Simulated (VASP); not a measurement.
# MnSn3 (Pm-3m) in VASP: notebook

The runs below take MnSn3 through relaxation of cell and atoms, single point, with PBEsol.

Program: VASP 6.6.1. These are calculated values, not measurements. Logs are shortened: lines on timing, memory, paths and dates and some standing lists are left out, and cuts for length are marked.

## 1. The cell of the first run

The structure is cubic, space group Pm-3m (No. 221). The conventional cell has a = 4.514 Å, b = 4.514 Å, c = 4.514 Å, α = 90.00°, β = 90.00°, γ = 90.00°. Within 4.2 Å of Sn (site symmetry 4/mmm) lie 8 Sn at 3.19 Å and 4 Mn at 3.19 Å. Mn (site symmetry m-3m) has 12 Sn at 3.19 Å within 4.2 Å.

## 2. Relaxation of cell and atoms, PBEsol

Contents of INCAR:

```
PREC = Accurate
ENCUT = 600
EDIFF = 1E-6
ISMEAR = 0
SIGMA = 0.1
LREAL = False
LASPH = True
NELM = 60
ALGO = Fast
ISIF = 3
LWAVE = False
LCHARG = False
GGA = PS
IBRION = 2
NSW = 80
EDIFFG = -0.01
```

Contents of KPOINTS:

```
Automatic mesh
0
Gamma
  10 10 10
```

Contents of POSCAR:

```
MnSn3
1.0
    4.5142541880      0.0000000000      0.0000000000
    0.0000000000      4.5142541880      0.0000000000
    0.0000000000      0.0000000000      4.5142541880
Sn Mn
3 1
Direct
    0.0000000000      0.5000000000      0.5000000000
    0.5000000000      0.0000000000      0.5000000000
    0.5000000000      0.5000000000      0.0000000000
    0.0000000000      0.0000000000      0.0000000000
```

Potentials or basis: VASP PAW PBE potentials, release 64 (Sn_d, Mn_pv).

Run with:

```console
> cat potpaw_PBE.64/Sn_d/POTCAR potpaw_PBE.64/Mn_pv/POTCAR > POTCAR
> mpirun -np 1 vasp_std > vasp.out
```

OUTCAR:

```text
PREC = Accurate
   ENCUT = 600
   EDIFF = 1E-6
   ISMEAR = 0
   LREAL = False
   LASPH = True
   NELM = 60
   ISIF = 3
   GGA = PS
   IBRION = 2
   NSW = 80
   EDIFFG = -0.01

 ion  position               nearest neighbor table
   1  0.000  0.500  0.500-   2 3.19   3 3.19   4 3.19   3 3.19   4 3.19   2 3.19   4 3.19   4 3.19
                             2 3.19   3 3.19   3 3.19   2 3.19
   2  0.500  0.000  0.500-   1 3.19   3 3.19   4 3.19   3 3.19   4 3.19   1 3.19   3 3.19   3 3.19
                             1 3.19   4 3.19   4 3.19   1 3.19
   3  0.500  0.500  0.000-   1 3.19   2 3.19   4 3.19   1 3.19   2 3.19   2 3.19   4 3.19   2 3.19
                             1 3.19   4 3.19   1 3.19   4 3.19
   4  0.000  0.000  0.000-   1 3.19   2 3.19   3 3.19   1 3.19   2 3.19   1 3.19   3 3.19   1 3.19
                             2 3.19   3 3.19   2 3.19   3 3.19

  LATTYP: Found a simple cubic cell.
 ALAT       =     4.5142541880

  Lattice vectors:

 A1 = (   4.5142541880,   0.0000000000,   0.0000000000)
 A2 = (   0.0000000000,   4.5142541880,   0.0000000000)
 A3 = (   0.0000000000,   0.0000000000,   4.5142541880)

Analysis of symmetry for initial positions (statically):
=====================================================================
 Subroutine PRICEL returns:
 Original cell was already a primitive cell.

 Routine SETGRP: Setting up the symmetry group for a
 simple cubic supercell.

 Subroutine GETGRP returns: Found 48 space group operations
 (whereof 48 operations were pure point group operations)
 out of a pool of 48 trial point group operations.

The static configuration has the point symmetry O_h .

Analysis of symmetry for dynamics (positions and initial velocities):
=====================================================================
 Subroutine PRICEL returns:
 Original cell was already a primitive cell.

 Routine SETGRP: Setting up the symmetry group for a
 simple cubic supercell.

 Subroutine GETGRP returns: Found 48 space group operations
 (whereof 48 operations were pure point group operations)
 out of a pool of 48 trial point group operations.

The dynamic configuration has the point symmetry O_h .

 Subroutine INISYM returns: Found 48 space group operations
 (whereof 48 operations are pure point group operations),
 and found     1 'primitive' translations

----------------------------------------------------------------------------------------

                                     Primitive cell

  volume of cell :      91.9937

  direct lattice vectors                    reciprocal lattice vectors
     4.514254188  0.000000000  0.000000000     0.221520534  0.000000000  0.000000000
     0.000000000  4.514254188  0.000000000     0.000000000  0.221520534  0.000000000
     0.000000000  0.000000000  4.514254188     0.000000000  0.000000000  0.221520534

  length of vectors
     4.514254188  4.514254188  4.514254188     0.221520534  0.221520534  0.221520534

  position of ions in fractional coordinates (direct lattice)
     0.000000000  0.500000000  0.500000000
     0.500000000  0.000000000  0.500000000
     0.500000000  0.500000000  0.000000000
     0.000000000  0.000000000  0.000000000

  ion indices of the primitive-cell ions
   primitive index   ion index
                 1           1
                 2           2
                 3           3
                 4           4

----------------------------------------------------------------------------------------

 KPOINTS: Automatic mesh

Automatic generation of k-mesh.
 Grid dimensions read from file:
 generate k-points for:   10   10   10

 Generating k-lattice:

  Cartesian coordinates                     Fractional coordinates (reciprocal lattice)
     0.022152053  0.000000000  0.000000000     0.100000000  0.000000000  0.000000000
     0.000000000  0.022152053  0.000000000     0.000000000  0.100000000  0.000000000
     0.000000000  0.000000000  0.022152053     0.000000000  0.000000000  0.100000000

  Length of vectors
     0.022152053  0.022152053  0.022152053

  Shift w.r.t. Gamma in fractional coordinates (k-lattice)
     0.000000000  0.000000000  0.000000000

 Subroutine IBZKPT returns following result:
 ===========================================

 Found     56 irreducible k-points:

 Following reciprocal coordinates:
            Coordinates               Weight
  0.000000  0.000000  0.000000      1.000000
  0.100000  0.000000  0.000000      6.000000
  0.200000  0.000000  0.000000      6.000000
  0.300000  0.000000  0.000000      6.000000
  0.400000  0.000000  0.000000      6.000000
  0.500000  0.000000  0.000000      3.000000
[... 16 lines left out ...]
  0.200000  0.100000  0.100000     24.000000
  0.300000  0.100000  0.100000     24.000000
 [... further k-points ...]
   k-points           NKPTS =     56   k-points in BZ     NKDIM =     56   number of bands    NBANDS=     33
   number of dos      NEDOS =    301   number of ions     NIONS =      4
   total plane-waves  NPLWV =  46656
   dimension x,y,z NGX =    36 NGY =   36 NGZ =   36
   dimension x,y,z NGXF=    72 NGYF=   72 NGZF=   72
   ions per type =               3   1
   NGX,Y,Z   is equivalent  to a cutoff of  13.26, 13.26, 13.26 a.u.
   NGXF,Y,Z  is equivalent  to a cutoff of  26.52, 26.52, 26.52 a.u.
 SYSTEM =  unknown system
   PREC   = accura    normal or accurate (medium, high low for compatibility)
   ISTART =      0    job   : 0-new  1-cont  2-samecut
   ICHARG =      2    charge: 1-file 2-atom 10-const
   ISPIN  =      1    spin polarized calculation?
   LNONCOLLINEAR =      F non collinear calculations
   LSORBIT =      F    spin-orbit coupling
   LASPH  =      T    aspherical Exc in radial PAW
   ENCUT  =  600.0 eV  44.10 Ry    6.64 a.u.   9.02  9.02  9.02*2*pi/ulx,y,z
   NELM   =     60;   NELMIN=  2; NELMDL= -5     # of ELM steps
   EDIFF  = 0.1E-05   stopping-criterion for ELM
   LREAL  =      F    real-space projection
   EDIFFG = -.1E-01   stopping-criterion for IOM
   NSW    =     80    number of steps for IOM
   IBRION =      2    ionic relax: 0-MD 1-quasi-New 2-CG
   NFREE  =      1    steps in history (QN), initial steepest desc. (CG)
   ISIF   =      3    stress and relaxation
   ISYM   =      2    0-nonsym 1-usesym 2-fastsym
   POTIM  = 0.5000    time-step for ionic-motion
   TEBEG  =    0.0;   TEEND  =   0.0 temperature during run
   PSTRESS=    0.0 pullay stress
   NELECT =      55.0000    total number of electrons
   NUPDOWN=      -1.0000    fix difference up-down
   EMIN   =  10.00;   EMAX   =-10.00  energy-range for DOS
   EFERMI =   0.00;   METHOD = LEGACY
   ISMEAR =     0;   SIGMA  =   0.10  broadening in eV -4-tet -1-fermi 0-gaus
   EFERMI_NEDOS =   21; number of points for ismear=-14 and -15
   IALGO  =     68    algorithm
   IMIX   =      4    mixing-type and parameters
     AMIX     =   0.40;   BMIX     =  1.00
     AMIX_MAG =   1.60;   BMIX_MAG =  1.00
  volume/ion in A,a.u.               =      23.00       155.20
  Fermi-wavevector in a.u.,A,eV,Ry     =   1.379144  2.606205 25.878813  1.902039
  Thomas-Fermi vector in A             =   2.504141
   LORBIT       =      0    0 simple, 1 ext, 2 COOP (PROOUT), +10 PAW based schemes
   GGA     = PS    functional components
   LHFCALC =     F    Hartree Fock is set to
   AEXX    =    0.0000 exact exchange contribution
   IVDW    =     0    specifies the selected vdW correction
   LEPSILON=     F    determine dielectric tensor
   LRPA    =     F    only Hartree local field effects (RPA)
 conjugate gradient relaxation of ions
 non-spin polarized calculation
 RMM-DIIS sequential band-by-band and
 Gauss-broadening in eV      SIGMA  =   0.10
  energy-cutoff  :      600.00
  volume of cell :       91.99
 maximum number of plane-waves:      3112
   NGX = 19   NGY = 19   NGZ = 19

--------------------------------------- Ionic step        1  -------------------------------------------

 number of electron      55.0000040 magnetization

 Free energy of the ion-electron system (eV)
  ---------------------------------------------------
  ext. energy  EPLUGINS =         0.00000000
  ---------------------------------------------------
  free energy    TOTEN  =       -19.58874050 eV

  energy without entropy =      -19.54036488  energy(sigma->0) =      -19.56455269

------------------------ aborting loop because EDIFF is reached ----------------------------------------

  FORCE on cell =-STRESS in cart. coord.  units (eV):
  Direction    XX          YY          ZZ          XY          YZ          ZX
  --------------------------------------------------------------------------------------
  -------------------------------------------------------------------------------------
  Total       -3.7942145     -3.7942145     -3.7942145      0.0000000     -0.0000000      0.0000000
  in kB      -66.0806693    -66.0806693    -66.0806693      0.0000000     -0.0000000      0.0000000
  external PRESSURE =     -66.0806693 kB  Pullay stress =       0.0000000 kB

 VOLUME and BASIS-vectors are now :
 -----------------------------------------------------------------------------
  energy-cutoff  :      600.00
  volume of cell :       91.99
      direct lattice vectors                 reciprocal lattice vectors
     4.514254188  0.000000000  0.000000000     0.221520534  0.000000000  0.000000000
     0.000000000  4.514254188  0.000000000     0.000000000  0.221520534  0.000000000
     0.000000000  0.000000000  4.514254188     0.000000000  0.000000000  0.221520534

 POSITION                                       TOTAL-FORCE (eV/Angst)
 -----------------------------------------------------------------------------------
      0.00000      2.25713      2.25713         0.000000      0.000000      0.000000
      2.25713      0.00000      2.25713         0.000000      0.000000      0.000000
      2.25713      2.25713      0.00000         0.000000      0.000000      0.000000
      0.00000      0.00000      0.00000         0.000000      0.000000      0.000000
 -----------------------------------------------------------------------------------
    total drift:                                0.000000      0.000000      0.000000

  FREE ENERGIE OF THE ION-ELECTRON SYSTEM (eV)
  ---------------------------------------------------
  free  energy   TOTEN  =       -19.5887405034 eV

  energy  without entropy=      -19.5403648808  energy(sigma->0) =      -19.56455269

--------------------------------------- Ionic step        2  -------------------------------------------

 number of electron      55.0000010 magnetization

 E-fermi :  10.2100     XC(G=0): -11.7255

 val. band max:       10.2060022421   @ k =   0.2000   0.2000   0.0000
 cond. band min:      10.2280270271   @ k =   0.4000   0.3000   0.0000
 fundamental gap:      0.0220247850
 Fermi energy:        10.2099730266

 k-point     1 :       0.0000    0.0000    0.0000
  band No.  band energies     occupation
      1     -37.0573      2.00000
      2     -37.0573      2.00000
      3     -37.0573      2.00000
      4     -11.6413      2.00000
      5     -11.6413      2.00000
      6     -11.6413      2.00000
[... 877 lines left out ...]
 POSITION                                       TOTAL-FORCE (eV/Angst)
 -----------------------------------------------------------------------------------
     -0.00000      2.15384      2.15384        -0.000000     -0.000000      0.000000
      2.15384     -0.00000      2.15384        -0.000000     -0.000000      0.000000
      2.15384      2.15384      0.00000         0.000000      0.000000      0.000000
      0.00000      0.00000      0.00000         0.000000      0.000000      0.000000
 -----------------------------------------------------------------------------------
    total drift:                                0.000000      0.000000      0.000000

  FREE ENERGIE OF THE ION-ELECTRON SYSTEM (eV)
  ---------------------------------------------------
  free  energy   TOTEN  =       -19.7680967382 eV

  energy  without entropy=      -19.7345219034  energy(sigma->0) =      -19.75130932

--------------------------------------- Ionic step        3  -------------------------------------------

 number of electron      54.9999993 magnetization

 Free energy of the ion-electron system (eV)
  ---------------------------------------------------
  ext. energy  EPLUGINS =         0.00000000
  ---------------------------------------------------
  free energy    TOTEN  =       -19.79597744 eV

  energy without entropy =      -19.75899936  energy(sigma->0) =      -19.77748840

 E-fermi :   9.6959     XC(G=0): -11.5413

 val. band max:        9.6915757454   @ k =   0.5000   0.3000   0.3000
 cond. band min:       9.6977687961   @ k =   0.3000   0.2000   0.2000
 fundamental gap:      0.0061930507
 Fermi energy:         9.6958961966

 k-point     1 :       0.0000    0.0000    0.0000
  band No.  band energies     occupation
      1     -37.5716      2.00000
      2     -37.5716      2.00000
      3     -37.5716      2.00000
      4     -12.0658      2.00000
      5     -12.0658      2.00000
      6     -12.0658      2.00000
[... 877 lines left out ...]
 POSITION                                       TOTAL-FORCE (eV/Angst)
 -----------------------------------------------------------------------------------
     -0.00000      2.17980      2.17980        -0.000000     -0.000000      0.000000
      2.17980     -0.00000      2.17980        -0.000000     -0.000000      0.000000
      2.17980      2.17980      0.00000         0.000000      0.000000      0.000000
      0.00000      0.00000      0.00000         0.000000      0.000000      0.000000
 -----------------------------------------------------------------------------------
    total drift:                                0.000000      0.000000      0.000000

  FREE ENERGIE OF THE ION-ELECTRON SYSTEM (eV)
  ---------------------------------------------------
  free  energy   TOTEN  =       -19.7959774397 eV

  energy  without entropy=      -19.7589993595  energy(sigma->0) =      -19.77748840

 reached required accuracy - stopping structural energy minimisation
```

Run time: 3.4 min. Hardware: 1 thread of Intel Xeon 6975P-C (Granite Rapids), shared host; peak memory 0.34 GiB.

Results:

| Item | Value |
| --- | --- |
| Free energy | -19.7960 eV |
| Relaxed volume | 20.71 Å³/atom |
| Relaxed cell | a = 4.360 Å, b = 4.360 Å, c = 4.360 Å, α = 90.00°, β = 90.00°, γ = 90.00° |
| Space group after relaxing (to 0.1 Å) | Pm-3m (No. 221) |
| Energy gained by relaxing | 51.8 meV/atom |
| Ionic steps | 3 |
| Pressure after relaxing | 0.0 GPa |
| Band gap on the k mesh | zero (an odd number of electrons rules out a gap without spin polarisation) |

Step by step:
```tsv
step	energy change (eV)	largest force (eV/Å)	pressure (GPa)	volume (Å³)
1	0.0000	0.0000	-6.61	91.99
2	-0.1794	0.0000	3.12	79.93
3	-0.2072	0.0000	-0.04	82.86
```

Final structure:
```
Sn Mn
1.0
     4.35960    0.00000    0.00000
     0.00000    4.35960    0.00000
     0.00000    0.00000    4.35960
Sn Mn
3 1
Direct
  0.00000 0.50000 0.50000
  0.50000 0.00000 0.50000
  0.50000 0.50000 0.00000
  0.00000 0.00000 0.00000
```

Levels at points of the mesh, in eV from the Fermi level:
```tsv
k point	band 24	band 25	band 26	band 27	band 28	band 29	band 30	band 31
(0.00, 0.00, 0.00)	-3.67	-0.40	-0.40	-0.40	0.37	0.37	0.44	3.15
(0.50, 0.00, 0.00)	-1.88	-0.46	-0.38	-0.37	-0.37	0.67	0.68	0.68
(0.50, 0.50, 0.00)	-1.57	-0.71	-0.23	-0.18	0.12	0.80	1.30	1.30
(0.50, 0.50, 0.50)	-4.49	-4.49	-0.68	-0.07	-0.07	0.31	0.31	0.31
```

Caveat: the PAW data sets were made with another functional, which shifts forces and pressure a little; spin-orbit coupling is left out, which moves the levels of the heavy elements; the run has no spin polarisation.

## 3. Single point, PBEsol, collinear spin, ferromagnetic start

Contents of INCAR:

```
SYSTEM = MnSn3
ALGO = Normal ; EDIFF = 1E-6
ENCUT = 520 ; GGA = PS
ISIF = 2 ; ISMEAR = 0
ISPIN = 2 ; LASPH = .True.
LCHARG = .False. ; LMAXMIX = 4
LORBIT = 11 ; LREAL = .False.
LWAVE = .False. ; MAGMOM = 0 0 0 4.5
NBANDS = 40 ; NELM = 150
PREC = Accurate ; SIGMA = 0.1
```

Contents of KPOINTS:

```
k-points
0
Gamma
  10 10 10
  0 0 0
```

POSCAR is that of step 2.

Potentials or basis: VASP PAW PBE potentials, release 64 (Sn_d, Mn_pv).

Run with:

```console
> cat potpaw_PBE.64/Sn_d/POTCAR potpaw_PBE.64/Mn_pv/POTCAR > POTCAR
> mpirun -np 1 vasp_std > vasp.out
```

OUTCAR:

```text
SYSTEM = MnSn3
   EDIFF = 1E-6
   ENCUT = 520
   GGA = PS
   ISIF = 2
   ISMEAR = 0
   ISPIN = 2
   LASPH = .True.
   LORBIT = 11
   LREAL = .False.
   NELM = 150
   PREC = Accurate

 ion  position               nearest neighbor table
   1  0.000  0.500  0.500-   2 3.19   3 3.19   4 3.19   3 3.19   4 3.19   2 3.19   4 3.19   4 3.19
                             2 3.19   3 3.19   3 3.19   2 3.19
   2  0.500  0.000  0.500-   1 3.19   3 3.19   4 3.19   3 3.19   4 3.19   1 3.19   3 3.19   3 3.19
                             1 3.19   4 3.19   4 3.19   1 3.19
   3  0.500  0.500  0.000-   1 3.19   2 3.19   4 3.19   1 3.19   2 3.19   2 3.19   4 3.19   2 3.19
                             1 3.19   4 3.19   1 3.19   4 3.19
[... 2254 lines left out ...]
     0.000000000  4.514254188  0.000000000     0.000000000  0.221520534  0.000000000
     0.000000000  0.000000000  4.514254188     0.000000000  0.000000000  0.221520534

 POSITION                                       TOTAL-FORCE (eV/Angst)
 -----------------------------------------------------------------------------------
      0.00000      2.25713      2.25713         0.000000      0.000000      0.000000
      2.25713      0.00000      2.25713         0.000000      0.000000      0.000000
      2.25713      2.25713      0.00000         0.000000      0.000000      0.000000
      0.00000      0.00000      0.00000         0.000000      0.000000      0.000000
 -----------------------------------------------------------------------------------
    total drift:                                0.000000      0.000000      0.000000

  FREE ENERGIE OF THE ION-ELECTRON SYSTEM (eV)
  ---------------------------------------------------
  free  energy   TOTEN  =       -21.3215123246 eV

  energy  without entropy=      -21.3043187710  energy(sigma->0) =      -21.31291555

 total charge

# of ion       s       p       d       tot
------------------------------------------
    1        1.261   0.994   9.997  12.251
    2        1.261   0.994   9.997  12.251
    3        1.261   0.994   9.997  12.251
    4        0.261   6.120   4.976  11.357
--------------------------------------------------
tot          4.043   9.102  34.965  48.111

 magnetization (x)

# of ion       s       p       d       tot
------------------------------------------
    1        0.020  -0.046   0.002  -0.024
    2        0.020  -0.046   0.002  -0.024
    3        0.020  -0.046   0.002  -0.024
    4        0.061   0.033   3.807   3.901
--------------------------------------------------
tot          0.120  -0.104   3.814   3.830
```

stdout:

```text
POSCAR found type information on POSCAR SnMn
 POSCAR found :  2 types and       4 ions
 scaLAPACK will be used
 -----------------------------------------------------------------------------
|                                                                             |
|                                                                             |
|     You enforced a specific xc type in the INCAR file but a different       |
|     I HOPE YOU KNOW WHAT YOU ARE DOING!                                     |
|                                                                             |
 -----------------------------------------------------------------------------

 LDA part: xc-table for (Slater+PW92), standard interpolation
 POSCAR, INCAR and KPOINTS ok, starting setup
 FFT: planning ... GRIDC
 FFT: planning ... GRID_SOFT
 FFT: planning ... GRID
 WAVECAR not read
 entering main loop
```

Wall time 4.6 min (1 thread of Intel Xeon Platinum 8488C (Sapphire Rapids), shared host); peak memory 0.43 GiB.

Results:

* Free energy: -21.3215 eV
* Pressure: -0.1 GPa
* Net moment: 4.06 μB per cell
* Site moments: Sn -0.02; Mn +3.90 μB
* Valence electrons inside the program's atomic spheres: Sn 12.25; Mn 11.36

Caveat: the PAW data sets were made with another functional, which shifts forces and pressure a little; spin-orbit coupling is left out, which moves the levels of the heavy elements.

(Continued in part 2 of 2.)
